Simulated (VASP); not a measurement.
Set up this calculation in VASP 6.6.1, as the native input.

| Property | Result |
| --- | --- |
| Task | relaxation of cell and atoms |
| Functional | PBE |
| Potentials or basis | VASP PAW PBE potentials, release 64 (Ta_pv, Si, N) |
| Cutoff | 600 eV |
| k mesh | 3 × 3 × 2 |
| Occupations | gaussian, width 0.15 eV |
| Spin | no spin polarisation |
| Dipole correction | no |
| Further INCAR settings | ALGO = Normal; EDIFF = 1e-07; IBRION = 2; EDIFFG = -0.08; NSW = 36; ISIF = 3 |

The structure of Ta3Si3N lies in POSCAR:

```
Ta3Si3N
1.0
    3.4987729900      0.0000000000      0.0000000000
    0.0000000000      3.4987729900      0.0000000000
    0.0000000000      0.0000000000      8.0964449200
Ta Si N
3 3 1
Direct
    0.5000000000      0.5000000000      0.2777999900
    0.5000000000      0.5000000000      0.7222000100
    0.0000000000      0.0000000000      0.0000000000
    0.0000000000      0.0000000000      0.3353999900
    0.0000000000      0.0000000000      0.6646000100
    0.5000000000      0.5000000000      0.0000000000
    0.0000000000      0.0000000000      0.5000000000
```

The cell was generated, and may not be a known phase.

One way to write it, as run:

INCAR

```
PREC = Accurate
ENCUT = 600
EDIFF = 1E-7
ISMEAR = 0
SIGMA = 0.15
LREAL = False
LASPH = True
NELM = 120
ALGO = Normal
ISIF = 3
LWAVE = False
LCHARG = False
GGA = PE
IBRION = 2
NSW = 36
EDIFFG = -0.08
GGA_COMPAT = False
NELMIN = 4
```

KPOINTS

```
regular mesh
0
Gamma
  3 3 2
```

Potentials or basis: VASP PAW PBE potentials, release 64 (Ta_pv, Si, N).

Run with:

```bash
$ cat potpaw_PBE.64/Ta_pv/POTCAR potpaw_PBE.64/Si/POTCAR potpaw_PBE.64/N/POTCAR > POTCAR
$ mpirun -np 1 vasp_std > vasp.out
```

Results of the run:

```
Relaxed volume                        : 17.25 Å³/atom
Relaxed cell                          : a = 3.525 Å, b = 3.525 Å, c = 9.716 Å, α = 90.00°, β = 90.00°, γ = 90.00°
Space group after relaxing (to 0.1 Å) : P4/mmm (No. 123)
Pressure after relaxing               : 0.0 GPa
Largest force after relaxing          : 0.064 eV/Å
Band gap on the k mesh                : zero (bands 25 and 26 overlap by 0.12 eV)
```

Caveat: the k points lie up to 0.59 Å⁻¹ apart in the final cell; the volume moved by over 15 % at a fixed basis, so the end points are rough; spin-orbit coupling is left out, which moves the levels of the heavy elements; the relaxation stopped at a loose force limit of 0.08 eV/Å, so its end isn't a converged minimum.

Run time: 12 min on 1 thread of Intel Xeon 8481C, on a shared host, peak memory 0.25 GiB.
